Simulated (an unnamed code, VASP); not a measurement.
## Two plane-wave programs on Ta

```
Ta
1.0
     5.01620    0.00000    0.00000
    -2.50810    4.34415    0.00000
     0.00000    0.00000    8.40102
Ta
8
Cartesian
  -0.8114 1.4055 0.0000
  1.6229 0.0000 0.0000
  1.6967 2.9387 0.0000
  -1.6967 2.9387 4.2005
  3.3933 0.0000 4.2005
  0.8114 1.4055 4.2005
  2.5081 1.4481 6.3008
  0.0000 2.8961 2.1003
```

Alike in both runs: task single point; functional r2SCAN; k mesh 12 × 12 × 6; occupations gaussian, width 0.15 eV; no spin polarisation.

|  | VASP | unnamed code |
| --- | --- | --- |
| version | VASP 6.6.1 | unnamed code |
| potentials or method | VASP PAW PBE potentials, release 64 (Ta_pv) | scalar-relativistic, plane waves, PAW |
| plane-wave cutoff (eV) | 520 | 500 |
| valence electrons in the cell | 88 | 104 |

```csv
,VASP,unnamed code,unnamed code less VASP
gap on the k mesh at the Fermi level (eV),none,none,-
pressure (GPa),0.4,0.0,-0.36
rms of the force components (eV/Å),0.003,0.003,-0.0003
```

VASP's potentials were made for PBE, not for r2SCAN. Atom by atom the forces differ by 0.000 eV/Å (rms over components). A gap of «none» marks a metal or a gap that the smearing closes. With one functional, cell and mesh, what is left measures potentials, basis and numerics. VASP's potentials hold 88 valence electrons a cell and the unnamed code's 104, so a difference there can come from the potentials and not from the codes.

Neither program's run includes spin-orbit coupling.

Time and hardware:

- unnamed code: 39 s of wall time on 2 threads of an Intel Xeon 6975P-C (Granite Rapids), started by `dft run input.yaml --threads 2 --pin off --max-ram 5120MiB --backend cpu --events-out ev --progress --plain --runs-dir out`.

Each time is that of a single run on a shared host, so it is rough. A time includes anything else that the run computed. The unnamed code was a development build. These times show the scale of the cost.
